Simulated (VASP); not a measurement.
# C (Cmme) in VASP: notebook, part 2 of 2

VASP 6.6.1. Earlier steps stand in the parts before.

## (5) Single point, PBE (normal strain along x +0.0467, normal strain along y +0.0467)

The input, INCAR:

```
PREC = Accurate
ENCUT = 520
EDIFF = 1E-6
ISMEAR = 0
SIGMA = 0.15
LREAL = False
LASPH = True
NELM = 80
ALGO = Fast
ISIF = 2
LWAVE = False
LCHARG = False
GGA = PE
NBANDS = 16
```

The input, KPOINTS:

```
Automatic mesh
0
Gamma
  18 18 6
```

The input, POSCAR:

```
C
1.0
    1.2908711330     -2.2357977242      0.0000000000
    1.2908711330      2.2357977242      0.0000000000
    0.0000000000      0.0000000000      8.7070207245
C
4
Direct
    0.0833329406      0.9166670594      0.7503043452
    0.5833329406      0.4166670594      0.2496956548
    0.9166670594      0.0833329406      0.2496956548
    0.4166670594      0.5833329406      0.7503043452
```

Launch:

```sh
$ cat potpaw_PBE.64/C/POTCAR > POTCAR
$ mpirun -np 1 vasp_std > vasp.out
```

Run time: 8.5 min. Hardware: 1 thread of Oxide Virtual Turin-like, shared host; peak memory 0.29 GiB.

The run converged. Its results:

- Free energy: -36.3919 eV
- Pressure: -23.5 GPa
- Band gap on the k mesh: zero (filled and empty bands touch)

Stress tensor (GPa, compression positive):
```
-35.18   0.00   0.00
  0.00 -35.18   0.00
  0.00   0.00  -0.03
```

Levels at points of the mesh, in eV from the Fermi level:
| k point | band 4 | band 5 | band 6 | band 7 | band 8 | band 9 | band 10 | band 11 | band 12 | band 13 |
| --- | --- | --- | --- | --- | --- | --- | --- | --- | --- | --- |
| (0.00, 0.00, 0.00) | -6.50 | -3.07 | -3.07 | -3.07 | -3.07 | 3.48 | 6.59 | 7.45 | 7.45 | 7.45 |
| (0.50, 0.00, 0.00) | -12.40 | -6.04 | -6.04 | -2.10 | -2.10 | 1.61 | 1.61 | 6.08 | 6.08 | 10.39 |
| (0.50, 0.50, 0.00) | -12.39 | -6.04 | -6.03 | -2.23 | -1.96 | 1.42 | 1.79 | 6.05 | 6.10 | 10.25 |
| (0.00, 0.00, 0.50) | -6.73 | -3.07 | -3.07 | -3.07 | -3.07 | 4.67 | 4.68 | 7.45 | 7.45 | 7.45 |
| (0.50, 0.00, 0.50) | -12.40 | -6.04 | -6.04 | -2.10 | -2.10 | 1.60 | 1.60 | 6.08 | 6.08 | 10.99 |
| (0.50, 0.50, 0.50) | -12.40 | -6.04 | -6.04 | -2.10 | -2.10 | 1.60 | 1.60 | 6.07 | 6.08 | 11.15 |

Caveat: the cell differs from its parent crystal (normal strain along x +0.0467, normal strain along y +0.0467); the stress differs along the axes, from -35 to -0 GPa; this functional lacks dispersion, which binds layers or chains, so the pressure and a relaxed spacing across them are unreliable.

## (6) Single point, PBE (normal strain along x +0.0700, normal strain along y +0.0700)

The input, INCAR:

```
SYSTEM = C
  PREC = Accurate
  ENCUT = 520
  EDIFF = 1E-6
  ISMEAR = 0
  SIGMA = 0.15
  LREAL = .False.
  LASPH = .True.
  NELM = 100
  ALGO = Fast
  ISIF = 2
  LWAVE = .False.
  LCHARG = .False.
  GGA = PE
  NBANDS = 16
```

The input, KPOINTS:

```
Automatic mesh
0
Gamma
  18 18 6
  0 0 0
```

Edit POSCAR of step 5 so:

```diff
@@ -2,4 +2,4 @@
 1.0
-    1.2908711330     -2.2357977242      0.0000000000
-    1.2908711330      2.2357977242      0.0000000000
+    1.3196064893     -2.2855675599      0.0000000000
+    1.3196064893      2.2855675599      0.0000000000
     0.0000000000      0.0000000000      8.7070207245
```

Potentials or basis: VASP PAW PBE potentials, release 64 (C).

Launch:

```sh
$ cat potpaw_PBE.64/C/POTCAR > POTCAR
$ mpirun -np 1 vasp_std > vasp.out
```

OUTCAR:

```text
SYSTEM = C
   PREC = Accurate
   ENCUT = 520
   EDIFF = 1E-6
   ISMEAR = 0
   LREAL = .False.
   LASPH = .True.
   NELM = 100
   ISIF = 2
   GGA = PE

 ion  position               nearest neighbor table
   1  0.083  0.917  0.750-   4 1.52   4 1.52   4 1.52
   2  0.583  0.417  0.250-   3 1.52   3 1.52   3 1.52
   3  0.917  0.083  0.250-   2 1.52   2 1.52   2 1.52
   4  0.417  0.583  0.750-   1 1.52   1 1.52   1 1.52

  LATTYP: Found a base centered orthorhombic cell.
[... 651 lines left out ...]
     15      10.8156      0.00000
     16      10.8443      0.00000

 [... further k-points ...]
[... 5 lines left out ...]
  --------------------------------------------------------------------------------------
  -------------------------------------------------------------------------------------
  Total      -15.5412765    -15.5436634     -0.0018961      0.0000000     -0.0000000      0.0000000
  in kB     -474.0882481   -474.1610592     -0.0578398      0.0000000     -0.0000000      0.0000000
  external PRESSURE =    -316.1023824 kB  Pullay stress =       0.0000000 kB

 VOLUME and BASIS-vectors are now :
 -----------------------------------------------------------------------------
  energy-cutoff  :      520.00
  volume of cell :       52.52
      direct lattice vectors                 reciprocal lattice vectors
     1.319606489 -2.285567560  0.000000000     0.378900834 -0.218764043  0.000000000
     1.319606489  2.285567560  0.000000000     0.378900834  0.218764043  0.000000000
     0.000000000  0.000000000  8.707020724     0.000000000  0.000000000  0.114849847

 POSITION                                       TOTAL-FORCE (eV/Angst)
 -----------------------------------------------------------------------------------
      1.31961      1.90464      6.53292         0.000000      0.000116     -0.000096
      1.31961     -0.38093      2.17411         0.000000      0.000116      0.000096
      1.31961     -1.90464      2.17411         0.000000     -0.000116      0.000096
      1.31961      0.38093      6.53292         0.000000     -0.000116     -0.000096
 -----------------------------------------------------------------------------------
    total drift:                                0.000000      0.000000      0.000000

  FREE ENERGIE OF THE ION-ELECTRON SYSTEM (eV)
  ---------------------------------------------------
  free  energy   TOTEN  =       -35.8058684798 eV

  energy  without entropy=      -35.8041162835  energy(sigma->0) =      -35.80499238
```

OSZICAR:

```text
N       E                     dE             d eps       ncg     rms          rms(c)
DAV:   1     0.448870089187E+02    0.44887E+02   -0.73475E+03 11664   0.878E+02
DAV:   2    -0.329190962124E+02   -0.77806E+02   -0.70242E+02 16384   0.179E+02
DAV:   3    -0.369914851364E+02   -0.40724E+01   -0.40386E+01 15344   0.400E+01
DAV:   4    -0.370455801202E+02   -0.54095E-01   -0.54030E-01 15064   0.540E+00
DAV:   5    -0.370467452801E+02   -0.11652E-02   -0.11644E-02 14800   0.762E-01    0.680E+00
RMM:   6    -0.361219513998E+02    0.92479E+00   -0.63007E-01 12541   0.429E+00    0.397E+00
RMM:   7    -0.357987674327E+02    0.32318E+00   -0.12076E+00 14126   0.614E+00    0.874E-01
RMM:   8    -0.358090043944E+02   -0.10237E-01   -0.60157E-02 12214   0.165E+00    0.359E-01
RMM:   9    -0.358054707292E+02    0.35337E-02   -0.13864E-02 14041   0.802E-01    0.536E-02
RMM:  10    -0.358057870278E+02   -0.31630E-03   -0.29578E-03 14985   0.399E-01    0.226E-02
RMM:  11    -0.358058459697E+02   -0.58942E-04   -0.53719E-04 15116   0.167E-01    0.129E-02
RMM:  12    -0.358058646845E+02   -0.18715E-04   -0.15664E-04 15832   0.882E-02    0.333E-03
RMM:  13    -0.358058675368E+02   -0.28523E-05   -0.26573E-05 14952   0.341E-02    0.143E-03
RMM:  14    -0.358058684798E+02   -0.94298E-06   -0.49950E-06 12191   0.141E-02
   1 F= -.35805868E+02 E0= -.35804992E+02  d E =-.175220E-02
```

Wall time 8.2 min (1 thread of Oxide Virtual Turin-like, shared host); peak memory 0.3 GiB.

What came out:

* Free energy: -35.8059 eV
* Pressure: -31.6 GPa
* Band gap on the k mesh: zero (filled and empty bands touch)

Caveat: the cell differs from its parent crystal (normal strain along x +0.0700, normal strain along y +0.0700); the stress differs along the axes, from -47 to -0 GPa; this functional lacks dispersion, which binds layers or chains, so the pressure and a relaxed spacing across them are unreliable.

## (7) Overview

```tsv
cell	further INCAR settings	gap on the mesh (eV)	pressure (GPa)
a = 2.351, b = 2.351, c = 8.707 Å, angles 90.0, 90.0, 120.0°, 4 atoms	ALGO = Fast; EDIFF = 1e-06; NBANDS = 16	none	37.7
a = 2.409, b = 2.409, c = 8.707 Å, angles 90.0, 90.0, 120.0°, 4 atoms	ALGO = Fast; EDIFF = 1e-07; NBANDS = 16	none	17.0
a = 2.524, b = 2.524, c = 8.707 Å, angles 90.0, 90.0, 120.0°, 4 atoms	ALGO = Fast; EDIFF = 1e-07; NBANDS = 16	none	-12.9
a = 2.582, b = 2.582, c = 8.707 Å, angles 90.0, 90.0, 120.0°, 4 atoms	ALGO = Fast; EDIFF = 1e-06; NBANDS = 16	none	-23.5
a = 2.639, b = 2.639, c = 8.707 Å, angles 90.0, 90.0, 120.0°, 4 atoms	ALGO = Fast; EDIFF = 1e-06; NBANDS = 16	none	-31.6
```

Alike in all rows: task single point; level PBE; potentials or basis VASP PAW PBE potentials, release 64 (C); no spin polarisation; k mesh 18 × 18 × 6; cutoff (eV) 520; smearing gaussian 0.15 eV.

Caveats: this functional lacks dispersion, which binds layers or chains, so the pressure and a relaxed spacing across them are unreliable; the stress differs along the axes, from -0 to 57 GPa (at least some runs); the stress differs along the axes, from -0 to 25 GPa (at least some runs); the stress differs along the axes, from -19 to -0 GPa (at least some runs); the stress differs along the axes, from -35 to -0 GPa (at least some runs); the stress differs along the axes, from -47 to -0 GPa (at least some runs).

Absolute energies hang on the potentials; compare differences alone.
